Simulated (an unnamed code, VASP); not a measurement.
Hg: VASP beside the unnamed code

```
Hg
1.0
     2.92083    0.00000    0.00000
     0.00000    2.92083    0.00000
     0.00000    0.00000    2.92083
Hg
1
Direct
  0.00000 0.00000 0.00000
```

Alike in both runs: task relaxation of cell and atoms; functional r2SCAN; k mesh 11 × 11 × 11; occupations fermi-dirac, width 0.1 eV; no spin polarisation.

|  | VASP | unnamed code |
| --- | --- | --- |
| version | VASP 6.6.1 | unnamed code |
| potentials or method | VASP PAW PBE potentials, release 64 (Hg) | plane waves (500 eV) with PAW, scalar-relativistic |
| plane-wave cutoff (eV) | 600 | 500 |
| valence electrons in the cell | 12 | 20 |

```csv
,VASP,unnamed code,unnamed code less VASP
relaxed volume (Å³/atom),27.67,27.24,-0.427
relaxed length of the cell vector where the two differ most in proportion (Å),3.025,3.009,-0.0156
```

VASP's potentials were made for PBE, not for r2SCAN. VASP's potentials hold 12 valence electrons a cell and the unnamed code's 20, so a difference there can come from the potentials and not from the codes.

Spin-orbit coupling is off throughout.

Run times:

- unnamed code: 15 s of wall time on 1 thread of an Intel Xeon Platinum 8259CL (Skylake/Cascade Lake), started by `dft run input.yaml --threads 1 --pin off --max-ram 3584MiB --backend cpu --events-out ev --progress --plain --runs-dir out`.

Each time is that of a single run on a shared host, so it is rough. The unnamed code's time covers its whole relaxation, of 5 steps. The unnamed code was a development build. These times show the scale of the cost.
